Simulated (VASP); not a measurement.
A run of VASP 6.6.1:

Contents of POSCAR:

```
Al48O73
1.0
    9.5478620000      0.0000000000      0.0000000000
   -4.7739310000      8.2686910000      0.0000000000
    0.0000000000      0.0000000000     13.0135760000
Al O
48 73
Direct
    0.3339620000      0.1666360000      0.1850300000
    0.3340760000      0.6666870000      0.1852000000
    0.8338010000      0.1664360000      0.1838290000
    0.8341470000      0.6668600000      0.1848560000
    0.1668070000      0.3333140000      0.0187600000
    0.1669490000      0.8332740000      0.0192750000
[... 113 lines left out ...]
    0.6668620000      0.9863000000      0.9165470000
    0.5001510000      0.4998060000      0.4997250000
```

INCAR.step1

```
SYSTEM = Al48O73
PREC = Accurate
ENCUT = 520
ISMEAR = -1
SIGMA = 0.05
LREAL = Auto
LASPH = .True.
NELM = 150
ISPIN = 2
MAGMOM = 0 0 0 0 0 0 0 0 0 0 0 0 0 0 0 0 0 0 0 0.111 0 0 0 0 0 0 0 0.111 0 0 0 0 0 0 0 0 0 0 0 0 0 0 0 0 0 0 0 0 0 0 0 0 0 0 0 0 0 0 0 0 0 0 0 0 0 0 0 0 0 0 0 0.111 0 0 0 0.111 0 0 0.111 0 0 0 0 0 0 0 0 0 0 0 0 0 0 0.111 0 0 0.111 0 0 0 0.111 0 0 0 0 0 0 0 0 0 0 0 0 0 0 0 0 0 0 0 0.111
NUPDOWN = 1.0
NELECT = 581.0
ISYM = 0
NBANDS = 361
GGA = PE
ALGO = Normal
EDIFF = 1E-4
LWAVE = .True.
LCHARG = .False.
LUSENCCL = .False.
```

The input INCAR.step2:

```
SYSTEM = Al48O73
PREC = Accurate
ENCUT = 520
EDIFF = 1E-7
ISMEAR = -1
SIGMA = 0.05
LREAL = Auto
LASPH = .True.
NELM = 150
ALGO = Normal
ISIF = 2
LWAVE = .False.
LCHARG = .False.
ISPIN = 2
MAGMOM = 0 0 0 0 0 0 0 0 0 0 0 0 0 0 0 0 0 0 0 0.111 0 0 0 0 0 0 0 0.111 0 0 0 0 0 0 0 0 0 0 0 0 0 0 0 0 0 0 0 0 0 0 0 0 0 0 0 0 0 0 0 0 0 0 0 0 0 0 0 0 0 0 0 0.111 0 0 0 0.111 0 0 0.111 0 0 0 0 0 0 0 0 0 0 0 0 0 0 0.111 0 0 0.111 0 0 0 0.111 0 0 0 0 0 0 0 0 0 0 0 0 0 0 0 0 0 0 0 0.111
LORBIT = 11
NUPDOWN = 1.0
METAGGA = R2SCAN
LMIXTAU = .True.
NELECT = 581.0
ISYM = 0
NBANDS = 361
ISTART = 1
LUSENCCL = .False.
```

File KPOINTS:

```
Automatic mesh
0
Gamma
  1 1 1
  0.25 0.25 0.25
```

Potentials or basis: VASP PAW PBE potentials, release 64 (Al, O).

Launch:

```console
$ cat potpaw_PBE.64/Al/POTCAR potpaw_PBE.64/O/POTCAR > POTCAR
$ cp INCAR.step1 INCAR
$ mpirun -np 1 vasp_std > vasp.out
$ cp INCAR.step2 INCAR
$ mpirun -np 1 vasp_std > vasp.out
```

Hardware: 1 × NVIDIA H100 80GB with 1 thread of AMD EPYC 7R13 Processor (Zen 3), with other jobs on the host.

Q: How long does it take, and how much memory?

A: Run time: 40 min on 1 × NVIDIA H100 80GB with 1 thread of AMD EPYC 7R13 Processor (Zen 3), on a shared host, peak memory 4 GiB. Counts: k points 6.
